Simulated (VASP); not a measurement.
# Ti4Mo (I-43m) in VASP: single point with PBE

Aim: the single point of Ti4Mo with PBE.

All numbers are computed with VASP 6.6.1; they aren't measurements. Logs are shortened: lines on timing, memory, paths and dates and some standing lists are left out, and cuts for length are marked.

### Step 1. The cell of the first run

The typed cell holds 5 atoms: a = 5.098 Å, b = 5.098 Å, c = 5.098 Å, α = 109.47°, β = 109.47°, γ = 109.47°.

The cell was generated, and may not be a known phase.

### Step 2. Single point, PBE

The input, INCAR:

```
SYSTEM = Ti4Mo
PREC     = Accurate       ! precision mode
ENCUT    = 500            ! plane-wave cutoff, eV
EDIFF    = 1E-6           ! SCF threshold, eV
ISMEAR   = 0              ! smearing method
SIGMA    = 0.2            ! smearing width, eV
LREAL    = .FALSE.        ! projectors in reciprocal space
LASPH    = .TRUE.         ! aspherical terms in the spheres
NELM     = 120            ! most SCF steps
ALGO     = Normal         ! electronic algorithm
ISIF     = 2              ! what is computed and relaxed
LWAVE    = .FALSE.        ! write WAVECAR
LCHARG   = .FALSE.        ! write CHGCAR
GGA      = PE             ! functional
NBANDS   = 39             ! bands
GGA_COMPAT= .FALSE.
```

The input, KPOINTS:

```
regular mesh
0
G
  4 4 4
  0 0 0
```

The input, POSCAR:

```
Ti4Mo
1.0
   -2.9436084911      2.9436084911      2.9436084911
    2.9436084911     -2.9436084911      2.9436084911
    2.9436084911      2.9436084911     -2.9436084911
Ti Mo
4 1
Direct
    0.4991125983      0.4991125983      0.4991125983
    0.5008874017      0.0000000000      0.0000000000
    0.0000000000      0.0000000000      0.5008874017
    0.0000000000      0.5008874017      0.0000000000
    0.0000000000      0.0000000000      0.0000000000
```

Potentials or basis: VASP PAW PBE potentials, release 64 (Ti_sv, Mo_sv).

Command:

```
cat potpaw_PBE.64/Ti_sv/POTCAR potpaw_PBE.64/Mo_sv/POTCAR > POTCAR
mpirun -np 1 vasp_std > vasp.out
```

OUTCAR:

```text
SYSTEM = Ti4Mo
   PREC = Accurate
   ENCUT = 500
   EDIFF = 1E-6
   ISMEAR = 0
   LREAL = .FALSE.
   LASPH = .TRUE.
   NELM = 120
   ISIF = 2
   GGA = PE

 ion  position               nearest neighbor table
   1  0.499  0.499  0.499-   5 2.54   5 2.55
   2  0.501  0.000  0.000-   5 2.54   5 2.55
   3  0.000  0.000  0.501-   5 2.54   5 2.55
   4  0.000  0.501  0.000-   5 2.54   5 2.55
   5  0.000  0.000  0.000-   1 2.54   2 2.54   3 2.54   4 2.54   4 2.55   3 2.55   2 2.55   1 2.55

  LATTYP: Found a body centered cubic cell.
 ALAT       =     5.8872169822

  Lattice vectors:

 A1 = (  -2.9436084911,   2.9436084911,   2.9436084911)
 A2 = (   2.9436084911,  -2.9436084911,   2.9436084911)
 A3 = (   2.9436084911,   2.9436084911,  -2.9436084911)

Analysis of symmetry for initial positions (statically):
=====================================================================
 Subroutine PRICEL returns:
 Original cell was already a primitive cell.

 Routine SETGRP: Setting up the symmetry group for a
 body centered cubic supercell.

 Subroutine GETGRP returns: Found 24 space group operations
 (whereof 24 operations were pure point group operations)
 out of a pool of 48 trial point group operations.

The static configuration has the point symmetry T_d .

Analysis of symmetry for dynamics (positions and initial velocities):
=====================================================================
 Subroutine PRICEL returns:
 Original cell was already a primitive cell.

 Routine SETGRP: Setting up the symmetry group for a
 body centered cubic supercell.

 Subroutine GETGRP returns: Found 24 space group operations
 (whereof 24 operations were pure point group operations)
 out of a pool of 48 trial point group operations.

The dynamic configuration has the point symmetry T_d .

 Subroutine INISYM returns: Found 24 space group operations
 (whereof 24 operations are pure point group operations),
 and found     1 'primitive' translations

----------------------------------------------------------------------------------------

                                     Primitive cell

  volume of cell :     102.0235

  direct lattice vectors                    reciprocal lattice vectors
    -2.943608491  2.943608491  2.943608491     0.000000000  0.169859545  0.169859545
     2.943608491 -2.943608491  2.943608491     0.169859545  0.000000000  0.169859545
     2.943608491  2.943608491 -2.943608491     0.169859545  0.169859545  0.000000000

  length of vectors
     5.098479464  5.098479464  5.098479464     0.240217673  0.240217673  0.240217673

  position of ions in fractional coordinates (direct lattice)
     0.499112598  0.499112598  0.499112598
     0.500887402  0.000000000  0.000000000
     0.000000000  0.000000000  0.500887402
     0.000000000  0.500887402  0.000000000
     0.000000000  0.000000000  0.000000000

  ion indices of the primitive-cell ions
   primitive index   ion index
                 1           1
                 2           2
                 3           3
                 4           4
                 5           5

----------------------------------------------------------------------------------------

 KPOINTS: regular mesh

Automatic generation of k-mesh.
 Grid dimensions read from file:
 generate k-points for:    4    4    4

 Generating k-lattice:

  Cartesian coordinates                     Fractional coordinates (reciprocal lattice)
     0.000000000  0.042464886  0.042464886     0.250000000  0.000000000  0.000000000
     0.042464886  0.000000000  0.042464886     0.000000000  0.250000000  0.000000000
     0.042464886  0.042464886  0.000000000     0.000000000  0.000000000  0.250000000

  Length of vectors
     0.060054418  0.060054418  0.060054418

  Shift w.r.t. Gamma in fractional coordinates (k-lattice)
     0.000000000  0.000000000  0.000000000

 Subroutine IBZKPT returns following result:
 ===========================================

 Found      8 irreducible k-points:

 Following reciprocal coordinates:
            Coordinates               Weight
  0.000000  0.000000  0.000000      1.000000
  0.250000  0.000000  0.000000     12.000000
  0.500000  0.000000  0.000000      6.000000
  0.250000  0.250000  0.000000     24.000000
  0.250000  0.250000  0.250000      2.000000
 -0.250000  0.250000  0.250000      6.000000
  0.500000  0.500000  0.250000     12.000000
  0.500000  0.500000  0.500000      1.000000
   k-points           NKPTS =      8   k-points in BZ     NKDIM =      8   number of bands    NBANDS=     39
   number of dos      NEDOS =    301   number of ions     NIONS =      5
   total plane-waves  NPLWV =  64000
   dimension x,y,z NGX =    40 NGY =   40 NGZ =   40
   dimension x,y,z NGXF=    80 NGYF=   80 NGZF=   80
   ions per type =               4   1
   NGX,Y,Z   is equivalent  to a cutoff of  13.04, 13.04, 13.04 a.u.
   NGXF,Y,Z  is equivalent  to a cutoff of  26.09, 26.09, 26.09 a.u.
 SYSTEM =  Ti4Mo
   PREC   = accura    normal or accurate (medium, high low for compatibility)
   ISTART =      0    job   : 0-new  1-cont  2-samecut
   ICHARG =      2    charge: 1-file 2-atom 10-const
   ISPIN  =      1    spin polarized calculation?
   LNONCOLLINEAR =      F non collinear calculations
   LSORBIT =      F    spin-orbit coupling
   LASPH  =      T    aspherical Exc in radial PAW
   ENCUT  =  500.0 eV  36.75 Ry    6.06 a.u.   9.30  9.30  9.30*2*pi/ulx,y,z
   NELM   =    120;   NELMIN=  2; NELMDL= -5     # of ELM steps
   EDIFF  = 0.1E-05   stopping-criterion for ELM
   LREAL  =      F    real-space projection
   EDIFFG = 0.1E-04   stopping-criterion for IOM
   NSW    =      0    number of steps for IOM
   IBRION =     -1    ionic relax: 0-MD 1-quasi-New 2-CG
   NFREE  =      0    steps in history (QN), initial steepest desc. (CG)
   ISIF   =      2    stress and relaxation
   ISYM   =      2    0-nonsym 1-usesym 2-fastsym
   POTIM  = 0.5000    time-step for ionic-motion
   TEBEG  =    0.0;   TEEND  =   0.0 temperature during run
   PSTRESS=    0.0 pullay stress
   NELECT =      62.0000    total number of electrons
   NUPDOWN=      -1.0000    fix difference up-down
   EMIN   =  10.00;   EMAX   =-10.00  energy-range for DOS
   EFERMI =   0.00;   METHOD = LEGACY
   ISMEAR =     0;   SIGMA  =   0.20  broadening in eV -4-tet -1-fermi 0-gaus
   EFERMI_NEDOS =   21; number of points for ismear=-14 and -15
   IALGO  =     38    algorithm
   IMIX   =      4    mixing-type and parameters
     AMIX     =   0.40;   BMIX     =  1.00
     AMIX_MAG =   1.60;   BMIX_MAG =  1.00
  volume/ion in A,a.u.               =      20.40       137.70
  Fermi-wavevector in a.u.,A,eV,Ry     =   1.386666  2.620420 26.161880  1.922844
  Thomas-Fermi vector in A             =   2.510961
   LORBIT       =      0    0 simple, 1 ext, 2 COOP (PROOUT), +10 PAW based schemes
   GGA     = PE    functional components
   LHFCALC =     F    Hartree Fock is set to
   AEXX    =    0.0000 exact exchange contribution
   IVDW    =     0    specifies the selected vdW correction
   LEPSILON=     F    determine dielectric tensor
   LRPA    =     F    only Hartree local field effects (RPA)
 non-spin polarized calculation
 Gauss-broadening in eV      SIGMA  =   0.20
  energy-cutoff  :      500.00
  volume of cell :      102.02
 maximum number of plane-waves:      2616
 NGX is ok and might be reduce to    40

 number of electron      61.9999995 magnetization

 Free energy of the ion-electron system (eV)
  ---------------------------------------------------
  ext. energy  EPLUGINS =         0.00000000
  ---------------------------------------------------
  free energy    TOTEN  =       -38.27250460 eV

  energy without entropy =      -38.09520631  energy(sigma->0) =      -38.18385546

 E-fermi :   6.9516     XC(G=0): -10.7640

 val. band max:        6.9385224597   @ k =   0.5000   0.5000   0.2500
 cond. band min:       7.0092338447   @ k =   0.2500   0.2500   0.0000
 fundamental gap:      0.0707113850
 Fermi energy:         6.9516444024

 k-point     1 :       0.0000    0.0000    0.0000
  band No.  band energies     occupation
      1     -52.8702      2.00000
      2     -49.9520      2.00000
      3     -49.8971      2.00000
      4     -49.8971      2.00000
      5     -49.8971      2.00000
      6     -27.5642      2.00000
[... 31 lines left out ...]
     38       9.4555      0.00000
     39      10.2836      0.00000

 k-point     2 :       0.2500    0.0000    0.0000
  band No.  band energies     occupation
      1     -52.8677      2.00000
      2     -49.9465      2.00000
      3     -49.9073      2.00000
      4     -49.8975      2.00000
      5     -49.8972      2.00000
      6     -27.5567      2.00000
[... 31 lines left out ...]
     38       8.8303      0.00000
     39       8.9777      0.00000

 k-point     3 :       0.5000    0.0000    0.0000
  band No.  band energies     occupation
      1     -52.8651      2.00000
      2     -49.9338      2.00000
      3     -49.9245      2.00000
      4     -49.8980      2.00000
      5     -49.8974      2.00000
      6     -27.5491      2.00000
[... 31 lines left out ...]
     38       8.5733      0.00000
     39       8.7260      0.00000

 k-point     4 :       0.2500    0.2500    0.0000
  band No.  band energies     occupation
      1     -52.8651      2.00000
      2     -49.9354      2.00000
      3     -49.9155      2.00000
      4     -49.9126      2.00000
      5     -49.8902      2.00000
      6     -27.4986      2.00000
[... 31 lines left out ...]
     38       8.5697      0.00000
     39       8.7250      0.00000

 k-point     5 :       0.2500    0.2500    0.2500
  band No.  band energies     occupation
      1     -52.8651      2.00000
      2     -49.9156      2.00000
      3     -49.9156      2.00000
      4     -49.9156      2.00000
      5     -49.9069      2.00000
      6     -27.3623      2.00000
[... 31 lines left out ...]
     38       8.2204      0.00000
     39       8.3303      0.00000

 k-point     6 :      -0.2500    0.2500    0.2500
  band No.  band energies     occupation
      1     -52.8651      2.00000
      2     -49.9429      2.00000
      3     -49.9153      2.00000
      4     -49.9153      2.00000
      5     -49.8800      2.00000
      6     -27.3875      2.00000
[... 31 lines left out ...]
     38       8.8125      0.00000
     39       8.8135      0.00000

 k-point     7 :       0.5000    0.5000    0.2500
  band No.  band energies     occupation
      1     -52.8626      2.00000
      2     -49.9336      2.00000
      3     -49.9290      2.00000
      4     -49.9229      2.00000
      5     -49.8729      2.00000
      6     -27.3714      2.00000
[... 31 lines left out ...]
     38       8.5589      0.00000
     39       8.6472      0.00000

 k-point     8 :       0.5000    0.5000    0.5000
  band No.  band energies     occupation
      1     -52.8601      2.00000
      2     -49.9335      2.00000
      3     -49.9335      2.00000
      4     -49.9335      2.00000
      5     -49.8629      2.00000
      6     -27.1154      2.00000
[... 31 lines left out ...]
     38       8.3104      0.00000
     39       8.3884      0.00000

------------------------ aborting loop because EDIFF is reached ----------------------------------------

  FORCE on cell =-STRESS in cart. coord.  units (eV):
  Direction    XX          YY          ZZ          XY          YZ          ZX
  --------------------------------------------------------------------------------------
  -------------------------------------------------------------------------------------
  Total        0.3810472      0.3810472      0.3810472      0.0000000      0.0000000     -0.0000000
  in kB        5.9839679      5.9839679      5.9839679      0.0000000      0.0000000     -0.0000000
  external PRESSURE =       5.9839679 kB  Pullay stress =       0.0000000 kB

 VOLUME and BASIS-vectors are now :
 -----------------------------------------------------------------------------
  energy-cutoff  :      500.00
  volume of cell :      102.02
      direct lattice vectors                 reciprocal lattice vectors
    -2.943608491  2.943608491  2.943608491     0.000000000  0.169859545  0.169859545
     2.943608491 -2.943608491  2.943608491     0.169859545  0.000000000  0.169859545
     2.943608491  2.943608491 -2.943608491     0.169859545  0.169859545  0.000000000

 POSITION                                       TOTAL-FORCE (eV/Angst)
 -----------------------------------------------------------------------------------
      1.46919      1.46919      1.46919         0.014488      0.014488      0.014488
     -1.47442      1.47442      1.47442         0.014488     -0.014488     -0.014488
      1.47442      1.47442     -1.47442        -0.014488     -0.014488      0.014488
      1.47442     -1.47442      1.47442        -0.014488      0.014488     -0.014488
      0.00000      0.00000      0.00000         0.000000     -0.000000      0.000000
 -----------------------------------------------------------------------------------
    total drift:                                0.000001      0.000001      0.000001

  FREE ENERGIE OF THE ION-ELECTRON SYSTEM (eV)
  ---------------------------------------------------
  free  energy   TOTEN  =       -38.2725045994 eV

  energy  without entropy=      -38.0952063136  energy(sigma->0) =      -38.18385546
```

It took 51 s on 1 thread of Intel Xeon 8481C, shared host; peak memory 0.24 GiB.

Results:

* Free energy: -38.2725 eV
* Pressure: 0.6 GPa
* Largest force: 0.025 eV/Å
* Band gap on the k mesh: zero (bands 31 and 32 overlap by 1.08 eV)

Forces in eV/Å, atoms in the order of the input:
```
Ti   0.014  0.014  0.014
Ti   0.014 -0.014 -0.014
Ti  -0.014 -0.014  0.014
Ti  -0.014  0.014 -0.014
Mo   0.000  0.000  0.000
```

Caveat: the k points lie up to 0.38 Å⁻¹ apart, too coarse for converged energies and pressures of a metal.

The gap in the log of VASP goes by the Fermi energy; the results here count the filled bands.